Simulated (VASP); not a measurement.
# K (I4/mmm) in VASP: notebook

The runs below take K through single point, with PBEsol.

Program: VASP 6.6.1. These are calculated values, not measurements. Logs are shortened: lines on timing, memory, paths and dates and some standing lists are left out, and cuts for length are marked.

## (1) The cell of the first run

Symmetry: I4/mmm, No. 139, tetragonal system. The conventional cell has a = 5.498 Å, b = 5.498 Å, c = 5.236 Å, α = 90.00°, β = 90.00°, γ = 90.00°.

## (2) Single point, PBEsol (strain +0.0500 x Voigt [1, 1, 0, 0, 0, 0])

INCAR reads:

```
PREC = Accurate ; ENCUT = 520
EDIFF = 1E-7 ; ISMEAR = 0
SIGMA = 0.15 ; LREAL = False
LASPH = True ; NELM = 80
ALGO = Fast ; ISIF = 2
LWAVE = False ; LCHARG = False
GGA = PS ; NBANDS = 10
```

KPOINTS reads:

```
Automatic mesh
0
Gamma
  14 14 14
```

POSCAR reads:

```
K
1.0
   -2.7489000000      2.7489000000      2.6180000000
    2.7489000000     -2.7489000000      2.6180000000
    2.7489000000      2.7489000000     -2.6180000000
K
1
Direct
    0.0000000000      0.0000000000      0.0000000000
```

Potentials or basis: VASP PAW PBE potentials, release 64 (K_sv).

The run is started by

```
$ cat potpaw_PBE.64/K_sv/POTCAR > POTCAR
$ mpirun -np 1 vasp_std > vasp.out
```

OUTCAR:

```text
PREC = Accurate
   ENCUT = 520
   EDIFF = 1E-7
   ISMEAR = 0
   LREAL = False
   LASPH = True
   NELM = 80
   ISIF = 2
   GGA = PS

 ion  position               nearest neighbor table
   1  0.000  0.000  0.000-

  LATTYP: Found a body centered tetragonal cell.
 ALAT       =     5.4978000000
 C/A-ratio  =     0.9523809524

  Lattice vectors:

 A1 = (  -2.7489000000,   2.7489000000,   2.6180000000)
 A2 = (   2.7489000000,  -2.7489000000,   2.6180000000)
 A3 = (   2.7489000000,   2.7489000000,  -2.6180000000)

Analysis of symmetry for initial positions (statically):
=====================================================================
 Subroutine PRICEL returns:
 Original cell was already a primitive cell.

 Routine SETGRP: Setting up the symmetry group for a
 body centered tetragonal supercell.

 Subroutine GETGRP returns: Found 16 space group operations
 (whereof 16 operations were pure point group operations)
 out of a pool of 16 trial point group operations.

The static configuration has the point symmetry D_4h.

Analysis of symmetry for dynamics (positions and initial velocities):
=====================================================================
 Subroutine PRICEL returns:
 Original cell was already a primitive cell.

 Routine SETGRP: Setting up the symmetry group for a
 body centered tetragonal supercell.

 Subroutine GETGRP returns: Found 16 space group operations
 (whereof 16 operations were pure point group operations)
 out of a pool of 16 trial point group operations.

The dynamic configuration has the point symmetry D_4h.

 Subroutine INISYM returns: Found 16 space group operations
 (whereof 16 operations are pure point group operations),
 and found     1 'primitive' translations

----------------------------------------------------------------------------------------

                                     Primitive cell

  volume of cell :      79.1312

  direct lattice vectors                    reciprocal lattice vectors
    -2.748900000  2.748900000  2.618000000     0.000000000  0.181890938  0.190985485
     2.748900000 -2.748900000  2.618000000     0.181890938  0.000000000  0.190985485
     2.748900000  2.748900000 -2.618000000     0.181890938  0.181890938  0.000000000

  length of vectors
     4.686878110  4.686878110  4.686878110     0.263741860  0.263741860  0.257232632

  position of ions in fractional coordinates (direct lattice)
     0.000000000  0.000000000  0.000000000

  ion indices of the primitive-cell ions
   primitive index   ion index
                 1           1

----------------------------------------------------------------------------------------

 KPOINTS: Automatic mesh

Automatic generation of k-mesh.
 Grid dimensions read from file:
 generate k-points for:   14   14   14

 Generating k-lattice:

  Cartesian coordinates                     Fractional coordinates (reciprocal lattice)
     0.000000000  0.012992210  0.013641820     0.071428571  0.000000000  0.000000000
     0.012992210  0.000000000  0.013641820     0.000000000  0.071428571  0.000000000
     0.012992210  0.012992210  0.000000000     0.000000000  0.000000000  0.071428571

  Length of vectors
     0.018838704  0.018838704  0.018373759

  Shift w.r.t. Gamma in fractional coordinates (k-lattice)
     0.000000000  0.000000000  0.000000000

 Subroutine IBZKPT returns following result:
 ===========================================

 Found    244 irreducible k-points:

 Following reciprocal coordinates:
            Coordinates               Weight
  0.000000  0.000000  0.000000      1.000000
  0.071429 -0.000000  0.000000      8.000000
  0.142857  0.000000  0.000000      8.000000
  0.214286  0.000000 -0.000000      8.000000
  0.285714 -0.000000  0.000000      8.000000
  0.357143 -0.000000  0.000000      8.000000
[... 16 lines left out ...]
  0.214286  0.142857  0.000000     16.000000
  0.285714  0.142857  0.000000     16.000000
 [... further k-points ...]
   k-points           NKPTS =    244   k-points in BZ     NKDIM =    244   number of bands    NBANDS=     10
   number of dos      NEDOS =    301   number of ions     NIONS =      1
   total plane-waves  NPLWV =  46656
   dimension x,y,z NGX =    36 NGY =   36 NGZ =   36
   dimension x,y,z NGXF=    72 NGYF=   72 NGZF=   72
   ions per type =               1
   NGX,Y,Z   is equivalent  to a cutoff of  12.77, 12.77, 12.77 a.u.
   NGXF,Y,Z  is equivalent  to a cutoff of  25.54, 25.54, 25.54 a.u.
 SYSTEM =  unknown system
   PREC   = accura    normal or accurate (medium, high low for compatibility)
   ISTART =      0    job   : 0-new  1-cont  2-samecut
   ICHARG =      2    charge: 1-file 2-atom 10-const
   ISPIN  =      1    spin polarized calculation?
   LNONCOLLINEAR =      F non collinear calculations
   LSORBIT =      F    spin-orbit coupling
   LASPH  =      T    aspherical Exc in radial PAW
   ENCUT  =  520.0 eV  38.22 Ry    6.18 a.u.   8.71  8.71  8.71*2*pi/ulx,y,z
   NELM   =     80;   NELMIN=  2; NELMDL= -5     # of ELM steps
   EDIFF  = 0.1E-06   stopping-criterion for ELM
   LREAL  =      F    real-space projection
   EDIFFG = 0.1E-05   stopping-criterion for IOM
   NSW    =      0    number of steps for IOM
   IBRION =     -1    ionic relax: 0-MD 1-quasi-New 2-CG
   NFREE  =      0    steps in history (QN), initial steepest desc. (CG)
   ISIF   =      2    stress and relaxation
   ISYM   =      2    0-nonsym 1-usesym 2-fastsym
   POTIM  = 0.5000    time-step for ionic-motion
   TEBEG  =    0.0;   TEEND  =   0.0 temperature during run
   PSTRESS=    0.0 pullay stress
   NELECT =       9.0000    total number of electrons
   NUPDOWN=      -1.0000    fix difference up-down
   EMIN   =  10.00;   EMAX   =-10.00  energy-range for DOS
   EFERMI =   0.00;   METHOD = LEGACY
   ISMEAR =     0;   SIGMA  =   0.15  broadening in eV -4-tet -1-fermi 0-gaus
   EFERMI_NEDOS =   21; number of points for ismear=-14 and -15
   IALGO  =     68    algorithm
   IMIX   =      4    mixing-type and parameters
     AMIX     =   0.40;   BMIX     =  1.00
     AMIX_MAG =   1.60;   BMIX_MAG =  1.00
  volume/ion in A,a.u.               =      79.13       534.00
  Fermi-wavevector in a.u.,A,eV,Ry     =   0.793183  1.498898  8.559950  0.629139
  Thomas-Fermi vector in A             =   1.899068
   LORBIT       =      0    0 simple, 1 ext, 2 COOP (PROOUT), +10 PAW based schemes
   GGA     = PS    functional components
   LHFCALC =     F    Hartree Fock is set to
   AEXX    =    0.0000 exact exchange contribution
   IVDW    =     0    specifies the selected vdW correction
   LEPSILON=     F    determine dielectric tensor
   LRPA    =     F    only Hartree local field effects (RPA)
 non-spin polarized calculation
 RMM-DIIS sequential band-by-band and
 Gauss-broadening in eV      SIGMA  =   0.15
  energy-cutoff  :      520.00
  volume of cell :       79.13
 maximum number of plane-waves:      2166
   NGX = 17   NGY = 17   NGZ = 17

 number of electron       9.0000000 magnetization

 Free energy of the ion-electron system (eV)
  ---------------------------------------------------
  ext. energy  EPLUGINS =         0.00000000
  ---------------------------------------------------
  free energy    TOTEN  =        -1.12843931 eV

  energy without entropy =       -1.11942924  energy(sigma->0) =       -1.12393428

 E-fermi :  -0.3133     XC(G=0):  -5.5179

 val. band max:       -0.3434139000   @ k =  -0.0714   0.4286   0.0714
 cond. band min:      -0.2953657383   @ k =   0.5000   0.3571  -0.0000
 fundamental gap:      0.0480481617
 Fermi energy:        -0.3132898925

 k-point     1 :       0.0000    0.0000    0.0000
  band No.  band energies     occupation
      1     -32.3606      2.00000
      2     -15.8745      2.00000
      3     -15.8744      2.00000
      4     -15.8744      2.00000
      5      -2.3711      2.00000
      6       3.7524      0.00000
      7       3.9931      0.00000
      8       3.9931      0.00000
      9       4.6218      0.00000
     10       4.9360      0.00000

 k-point     2 :       0.0714   -0.0000    0.0000
  band No.  band energies     occupation
      1     -32.3604      2.00000
      2     -15.8771      2.00000
      3     -15.8753      2.00000
      4     -15.8745      2.00000
      5      -2.3102      2.00000
      6       3.7204      0.00000
      7       3.8962      0.00000
      8       3.9815      0.00000
      9       4.5819      0.00000
     10       4.8363      0.00000

 k-point     3 :       0.1429    0.0000    0.0000
  band No.  band energies     occupation
      1     -32.3600      2.00000
      2     -15.8845      2.00000
      3     -15.8779      2.00000
      4     -15.8746      2.00000
      5      -2.1291      2.00000
      6       3.5217      0.00000
      7       3.5520      0.00000
      8       4.0668      0.00000
      9       4.5530      0.00000
     10       4.7289      0.00000

 k-point     4 :       0.2143    0.0000   -0.0000
  band No.  band energies     occupation
      1     -32.3594      2.00000
      2     -15.8951      2.00000
      3     -15.8816      2.00000
      4     -15.8748      2.00000
      5      -1.8332      2.00000
      6       2.9399      0.00000
      7       3.3078      0.00000
      8       4.2718      0.00000
      9       4.6130      0.00000
     10       4.6893      0.00000

 k-point     5 :       0.2857   -0.0000    0.0000
  band No.  band energies     occupation
      1     -32.3587      2.00000
      2     -15.9067      2.00000
      3     -15.8858      2.00000
      4     -15.8750      2.00000
      5      -1.4315      2.00000
      6       2.2899      0.00000
      7       3.0743      0.00000
      8       4.5659      0.00000
      9       4.6826      0.00000
     10       4.7051      0.00000

 k-point     6 :       0.3571   -0.0000    0.0000
  band No.  band energies     occupation
      1     -32.3581      2.00000
      2     -15.9171      2.00000
      3     -15.8895      2.00000
      4     -15.8751      2.00000
      5      -0.9366      2.00000
      6       1.6193      0.00000
      7       2.8906      0.00000
      8       4.6191      0.00000
      9       4.8312      0.00000
     10       4.9335      0.00000
[... 183 lines left out ...]
 k-point    21 :      -0.0714    0.0714    0.0000
  band No.  band energies     occupation
      1     -32.3604      2.00000
      2     -15.8770      2.00000
      3     -15.8754      2.00000
      4     -15.8743      2.00000
      5      -2.3132      2.00000
      6       3.6672      0.00000
      7       3.9209      0.00000
      8       4.0403      0.00000
      9       4.5037      0.00000
     10       4.9103      0.00000

 k-point    22 :       0.1429    0.1429    0.0000
  band No.  band energies     occupation
      1     -32.3591      2.00000
      2     -15.9002      2.00000
      3     -15.8816      2.00000
      4     -15.8777      2.00000
      5      -1.6475      2.00000
      6       2.8168      0.00000
      7       3.0149      0.00000
      8       4.2855      0.00000
      9       4.4438      0.00000
     10       4.9729      0.00000

 k-point    23 :       0.2143    0.1429    0.0000
  band No.  band energies     occupation
      1     -32.3585      2.00000
      2     -15.9093      2.00000
      3     -15.8861      2.00000
      4     -15.8784      2.00000
      5      -1.2459      2.00000
      6       2.2755      0.00000
      7       2.7412      0.00000
      8       4.3861      0.00000
      9       4.4962      0.00000
     10       5.1513      0.00000

 k-point    24 :       0.2857    0.1429    0.0000
  band No.  band energies     occupation
      1     -32.3579      2.00000
      2     -15.9170      2.00000
      3     -15.8909      2.00000
      4     -15.8787      2.00000
      5      -0.7526      1.99997
      6       1.6638      0.00000
      7       2.5451      0.00000
      8       4.2994      0.00000
      9       4.6818      0.00000
     10       5.2775      0.00000

 [... further k-points ...]

------------------------ aborting loop because EDIFF is reached ----------------------------------------

  FORCE on cell =-STRESS in cart. coord.  units (eV):
  Direction    XX          YY          ZZ          XY          YZ          ZX
  --------------------------------------------------------------------------------------
  -------------------------------------------------------------------------------------
  Total       -0.1734142     -0.1734142     -0.1538843      0.0000000      0.0000000      0.0000000
  in kB       -3.5111364     -3.5111364     -3.1157119      0.0000000      0.0000000      0.0000000
  external PRESSURE =      -3.3793283 kB  Pullay stress =       0.0000000 kB

 VOLUME and BASIS-vectors are now :
 -----------------------------------------------------------------------------
  energy-cutoff  :      520.00
  volume of cell :       79.13
      direct lattice vectors                 reciprocal lattice vectors
    -2.748900000  2.748900000  2.618000000     0.000000000  0.181890938  0.190985485
     2.748900000 -2.748900000  2.618000000     0.181890938  0.000000000  0.190985485
     2.748900000  2.748900000 -2.618000000     0.181890938  0.181890938  0.000000000

 POSITION                                       TOTAL-FORCE (eV/Angst)
 -----------------------------------------------------------------------------------
      0.00000      0.00000      0.00000        -0.000000     -0.000000     -0.000000
 -----------------------------------------------------------------------------------
    total drift:                               -0.000000      0.000000      0.000000

  FREE ENERGIE OF THE ION-ELECTRON SYSTEM (eV)
  ---------------------------------------------------
  free  energy   TOTEN  =        -1.1284393126 eV

  energy  without entropy=       -1.1194292400  energy(sigma->0) =       -1.12393428
```

Wall time 90 s (1 thread of Intel Xeon 8481C, shared host); peak memory 0.33 GiB.

Results:

| Item | Value |
| --- | --- |
| Free energy | -1.1284 eV |
| Pressure | -0.3 GPa |
| Band gap on the k mesh | zero (an odd number of electrons rules out a gap without spin polarisation) |

Levels at points of the mesh, in eV from the Fermi level:
```
           k point  band 3  band 4  band 5  band 6  band 7  band 8
(0.00, 0.00, 0.00)  -15.56  -15.56   -2.06    4.07    4.31    4.31
(0.50, 0.00, 0.00)  -15.58  -15.56    0.48    0.69    3.05    4.75
(0.50, 0.50, 0.00)  -15.58  -15.56    0.37    0.57    3.32    4.62
(0.50, 0.50, 0.50)  -15.60  -15.60    1.63    1.77    3.11    3.11
```

Caveat: the cell differs from its parent crystal (strain +0.0500 x Voigt [1, 1, 0, 0, 0, 0]); the PAW data sets were made with another functional, which shifts forces and pressure a little.

## (3) Single point, PBEsol (strain +0.0750 x Voigt [1, 1, 0, 0, 0, 0])

INCAR reads:

```
PREC = Accurate
ENCUT = 520
EDIFF = 1E-6
ISMEAR = 0
SIGMA = 0.15
LREAL = False
LASPH = True
NELM = 60
ALGO = Fast
ISIF = 2
LWAVE = False
LCHARG = False
GGA = PS
NBANDS = 10
```

KPOINTS is that of step 2.

POSCAR reads:

```
K
1.0
   -2.8143500000      2.8143500000      2.6180000000
    2.8143500000     -2.8143500000      2.6180000000
    2.8143500000      2.8143500000     -2.6180000000
K
1
Direct
    0.0000000000      0.0000000000      0.0000000000
```

Potentials or basis: VASP PAW PBE potentials, release 64 (K_sv).

The run is started by

```
$ cat potpaw_PBE.64/K_sv/POTCAR > POTCAR
$ mpirun -np 1 vasp_std > vasp.out
```

OUTCAR:

```text
PREC = Accurate
   ENCUT = 520
   EDIFF = 1E-6
   ISMEAR = 0
   LREAL = False
   LASPH = True
   NELM = 60
   ISIF = 2
   GGA = PS

 ion  position               nearest neighbor table
   1  0.000  0.000  0.000-

  LATTYP: Found a body centered tetragonal cell.
 ALAT       =     5.6287000000
 C/A-ratio  =     0.9302325581

  Lattice vectors:

 A1 = (  -2.8143500000,   2.8143500000,   2.6180000000)
 A2 = (   2.8143500000,  -2.8143500000,   2.6180000000)
 A3 = (   2.8143500000,   2.8143500000,  -2.6180000000)
[... 491 lines left out ...]
     10       5.1354      0.00000

 [... further k-points ...]

------------------------ aborting loop because EDIFF is reached ----------------------------------------

  FORCE on cell =-STRESS in cart. coord.  units (eV):
  Direction    XX          YY          ZZ          XY          YZ          ZX
  --------------------------------------------------------------------------------------
  -------------------------------------------------------------------------------------
  Total       -0.2360079     -0.2360079     -0.2068171      0.0000000     -0.0000000      0.0000000
  in kB       -4.5588076     -4.5588076     -3.9949491      0.0000000     -0.0000000      0.0000000
  external PRESSURE =      -4.3708548 kB  Pullay stress =       0.0000000 kB

 VOLUME and BASIS-vectors are now :
 -----------------------------------------------------------------------------
  energy-cutoff  :      520.00
  volume of cell :       82.94
      direct lattice vectors                 reciprocal lattice vectors
    -2.814350000  2.814350000  2.618000000     0.000000000  0.177660916  0.190985485
     2.814350000 -2.814350000  2.618000000     0.177660916  0.000000000  0.190985485
     2.814350000  2.814350000 -2.618000000     0.177660916  0.177660916  0.000000000

 POSITION                                       TOTAL-FORCE (eV/Angst)
 -----------------------------------------------------------------------------------
      0.00000      0.00000      0.00000         0.000000     -0.000000      0.000000
 -----------------------------------------------------------------------------------
    total drift:                               -0.000000      0.000000      0.000000

  FREE ENERGIE OF THE ION-ELECTRON SYSTEM (eV)
  ---------------------------------------------------
  free  energy   TOTEN  =        -1.1190306549 eV

  energy  without entropy=       -1.1098188243  energy(sigma->0) =       -1.11442474
```

OSZICAR:

```text
N       E                     dE             d eps       ncg     rms          rms(c)
DAV:   1     0.456497349750E+02    0.45650E+02   -0.34746E+03  4880   0.670E+02
DAV:   2     0.542476706012E+00   -0.45107E+02   -0.44460E+02  5198   0.187E+02
DAV:   3    -0.106324934074E+01   -0.16057E+01   -0.15994E+01  7728   0.286E+01
DAV:   4    -0.111913433481E+01   -0.55885E-01   -0.55658E-01  6686   0.433E+00
DAV:   5    -0.112017668515E+01   -0.10424E-02   -0.10422E-02  7616   0.466E-01    0.164E+00
RMM:   6    -0.111910164293E+01    0.10750E-02   -0.20437E-03  6653   0.314E-01    0.107E+00
RMM:   7    -0.111892452988E+01    0.17711E-03   -0.50093E-03  7186   0.452E-01    0.730E-02
RMM:   8    -0.111899648067E+01   -0.71951E-04   -0.74011E-04  7803   0.236E-01    0.295E-02
RMM:   9    -0.111902883116E+01   -0.32350E-04   -0.91360E-05  7940   0.797E-02    0.160E-02
RMM:  10    -0.111902970931E+01   -0.87815E-06   -0.42540E-05  8019   0.400E-02    0.463E-03
RMM:  11    -0.111903065495E+01   -0.94564E-06   -0.69347E-06  7686   0.151E-02
   1 F= -.11190307E+01 E0= -.11144247E+01  d E =-.921183E-02
```

stdout:

```text
POSCAR found type information on POSCAR K
 POSCAR found :  1 types and       1 ions
 scaLAPACK will be used
 -----------------------------------------------------------------------------
|                                                                             |
|                                                                             |
|     You enforced a specific xc type in the INCAR file but a different       |
|     I HOPE YOU KNOW WHAT YOU ARE DOING!                                     |
|                                                                             |
 -----------------------------------------------------------------------------

 LDA part: xc-table for (Slater+PW92), standard interpolation
 POSCAR, INCAR and KPOINTS ok, starting setup
 FFT: planning ... GRIDC
 FFT: planning ... GRID_SOFT
 FFT: planning ... GRID
 WAVECAR not read
 entering main loop
WARNING in EDDRMM: call to ZHEGV failed, returncode =   8  4      5
```

Wall time 58 s (1 thread of Intel Xeon 8481C, shared host); peak memory 0.34 GiB.

Results:

```yaml
Free_energy: -1.1190 eV
Pressure: -0.4 GPa
Band_gap_on_the_k_mesh: zero (an odd number of electrons rules out a gap without spin polarisation)
```

Caveat: the cell differs from its parent crystal (strain +0.0750 x Voigt [1, 1, 0, 0, 0, 0]); the PAW data sets were made with another functional, which shifts forces and pressure a little.

The gap in the log of VASP goes by the Fermi energy; the results here count the filled bands.